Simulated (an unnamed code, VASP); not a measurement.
AlCu4: VASP beside the unnamed code

```
CELL_PARAMETERS angstrom
6.36857 0.00000 0.00000
0.00000 6.36857 0.00000
0.00000 0.00000 6.36857
ATOMIC_POSITIONS crystal
Al 0.43994 0.93994 0.56006
Al 0.93994 0.56006 0.43994
Al 0.56006 0.43994 0.93994
Al 0.06006 0.06006 0.06006
Cu 0.80812 0.30812 0.19188
Cu 0.30812 0.19188 0.80812
Cu 0.19188 0.80812 0.30812
Cu 0.69188 0.69188 0.69188
Cu 0.04823 0.87543 0.70021
Cu 0.29979 0.54823 0.62457
Cu 0.37543 0.79979 0.95177
Cu 0.54823 0.62457 0.29979
Cu 0.79979 0.95177 0.37543
Cu 0.87543 0.70021 0.04823
Cu 0.95177 0.37543 0.79979
Cu 0.70021 0.04823 0.87543
Cu 0.62457 0.29979 0.54823
Cu 0.45177 0.12457 0.20021
Cu 0.20021 0.45177 0.12457
Cu 0.12457 0.20021 0.45177
```

Alike in both runs: functional r2SCAN; k mesh 6 × 6 × 6; occupations gaussian, width 0.1 eV; no spin polarisation.

The unnamed code relaxed the structure, and its values are those at the end. VASP's run is a single point on that final structure, the one shown.

```csv
,VASP,unnamed code
version,VASP 6.6.1,unnamed code
potentials or method,"VASP PAW PBE potentials, release 64 (Al, Cu)","scalar-relativistic, plane waves, PAW"
plane-wave cutoff (eV),520,500
valence electrons in the cell,188,316
```

VASP gave:

- gap on the k mesh at the Fermi level (eV): none
- pressure (GPa): -7.0
- rms of the force components (eV/Å): 0.008

Problem. What did the unnamed code give for the same quantities?

Solution. gap on the k mesh at the Fermi level (eV): none; pressure (GPa): -7.3; rms of the force components (eV/Å): 0.000.

VASP's potentials were made for PBE, not for r2SCAN. A gap of «none» marks a metal or a gap that the smearing closes. VASP's potentials hold 188 valence electrons a cell and the unnamed code's 316, so a difference there can come from the potentials and not from the codes. The unnamed code's warnings: stress scf threshold loose.

Time and hardware:

- unnamed code: 152 s of wall time on 4 threads of a virtual AMD Turin (Zen 5), started by `dft run input.yaml --threads 4 --pin off --max-ram 10240MiB --backend cpu --events-out ev --progress --plain --runs-dir out`.

Each run was timed once on a shared host, so it is rough. The unnamed code's time covers its whole relaxation, of 3 steps. The unnamed code was a development build.
